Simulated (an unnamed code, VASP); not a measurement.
One calculation of TaS2, two programs

File INCAR:

```
ALGO = Normal
DIPOL = 0.5 0.5 0.358
EDIFF = 1E-6
ENCUT = 400
GGA = PE
GGA_COMPAT = F
IDIPOL = 3
ISIF = 2
ISMEAR = 0
LASPH = T
LCHARG = F
LDIPOL = T
LREAL = F
LWAVE = F
NBANDS = 18
NELM = 120
NELMDL = -8
PREC = Accurate
SIGMA = 0.04
```

KPOINTS

```
k-points
0
Gamma
  12 12 1
```

The input POSCAR:

```
TaS2
1.0
    3.2901700926      0.0000000000      0.0000000000
   -1.6450850463      2.8493708830      0.0000000000
    0.0000000000      0.0000000000     25.9000000000
S Ta
2 1
Direct
    0.6666666667      0.3333333333      0.2969401180
    0.6666666667      0.3333333333      0.4184276170
    0.3333333333      0.6666666667      0.3577195400
```

Input for the unnamed code:

```yaml
crystal:
  lattice:
    - [3.2901700926, 0.0, 0.0]
    - [-1.6450850463, 2.849370883, 0.0]
    - [0.0, 0.0, 25.9]
  atoms:
    - { symbol: S, position: [0.6666666667, 0.3333333333, 0.296940118] }
    - { symbol: Ta, position: [0.3333333333, 0.6666666667, 0.35771954] }
    - { symbol: S, position: [0.6666666667, 0.3333333333, 0.418427617] }
basis:
  ecutwfc: 420
kpoints:
  mp_grid: { grid: [12, 12, 1] }
hamiltonian:
  xc: pbe
  pseudopotentials: { kind: paw, paw: { folder: soft_1 } }
scf:
  occupations: { method: gaussian, width: 0.04 }
  n_extra_bands: 7
  max_iter: 160
output:
  forces: true
  eigenvalues: true
  write_density: true
  write_potential: true
  elf: true
  volumetric_format: npy
efield:
  axis: 3
  dipole_correction: true
```

Alike in both runs: task single point; functional PBE; k mesh 12 × 12 × 1; occupations gaussian, width 0.04 eV; no spin polarisation.

```csv
,VASP,unnamed code
version,VASP 6.6.1,unnamed code
potentials or method,"VASP PAW PBE potentials, release 64 (S, Ta_pv), cutoff 400 eV","scalar-relativistic, plane waves, PAW"
valence electrons in the cell,23,25
```

|  | VASP | unnamed code | unnamed code less VASP |
| --- | --- | --- | --- |
| gap on the k mesh at the Fermi level (eV) | none | none | - |
| rms of the force components (eV/Å) | 0.057 | 0.054 | -0.0027 |

A gap of «none» marks a metal or a gap that the smearing closes. With one functional, cell and mesh, what is left measures potentials, basis and numerics. VASP's potentials hold 23 valence electrons a cell and the unnamed code's 25, so a difference there can come from the potentials and not from the codes. The unnamed code's warnings: xc potential rough in thin density.

Spin-orbit coupling is off throughout.

Run times:

|  | unnamed code | VASP |
| --- | --- | --- |
| wall time | 5.9 s | not given |
| run on | 2 threads | 1 core |
| processor | Intel Xeon Platinum 8488C (Sapphire Rapids) | Intel Xeon 8259CL |
| launch command | `dft run input.yaml --threads 2 --pin off --max-ram 5120MiB --backend cpu --events-out ev --progress --plain --runs-dir out` | `mpirun -np 1 vasp_std > vasp.out` |

Each time is that of a single run on a shared host, so it is rough. A run may also have computed things that aren't shown. The unnamed code was a development build. These times show the scale of the cost.
